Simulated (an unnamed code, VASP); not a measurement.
Two plane-wave programs on Yb

```
Yb
1.0
     3.67778    0.00000    0.00000
    -1.83889    3.18505    0.00000
     0.00000    0.00000   12.07435
Yb
4
Direct
  0.00000 0.00000 0.00000
  0.00000 0.00000 0.50000
  0.33333 0.66667 0.25000
  0.66667 0.33333 0.75000
```

Alike in both runs: functional r2SCAN; k mesh 9 × 9 × 3; occupations fermi-dirac, width 0.1 eV; no spin polarisation.

The unnamed code relaxed the structure, and its values are those at the end. VASP's run is a single point on that final structure, the one shown.

|  | VASP | unnamed code |
| --- | --- | --- |
| version | VASP 6.6.1 | unnamed code |
| potentials or method | VASP PAW PBE potentials, release 64 (Yb) | plane waves (500 eV) with PAW, scalar-relativistic |
| plane-wave cutoff (eV) | 520 | 500 |
| valence electrons in the cell | 96 | 96 |

|  | VASP | unnamed code | unnamed code less VASP |
| --- | --- | --- | --- |
| pressure (GPa) | -0.3 | 0.0 | +0.28 |

VASP's potentials were made for PBE, not for r2SCAN. The functional is the same, so the differences come from potentials, cutoffs and numerics.

Neither program's run includes spin-orbit coupling.

How long it took:

|  | unnamed code | VASP |
| --- | --- | --- |
| wall time | 240 s | not given |
| run on | 1 thread | 1 core |
| processor | Intel Xeon Platinum 8259CL (Skylake/Cascade Lake) | Intel Xeon Platinum 8488C (Sapphire Rapids) |
| launch command | `dft run input.yaml --threads 1 --pin off --max-ram 3584MiB --backend cpu --events-out ev --progress --plain --runs-dir out` | `mpirun -np 1 vasp_std > vasp.out` |

Each run was timed once on a host shared with other jobs, which can slow it. The unnamed code's time covers its whole relaxation, of 6 steps. The unnamed code was a development build. These times show the scale of the cost.
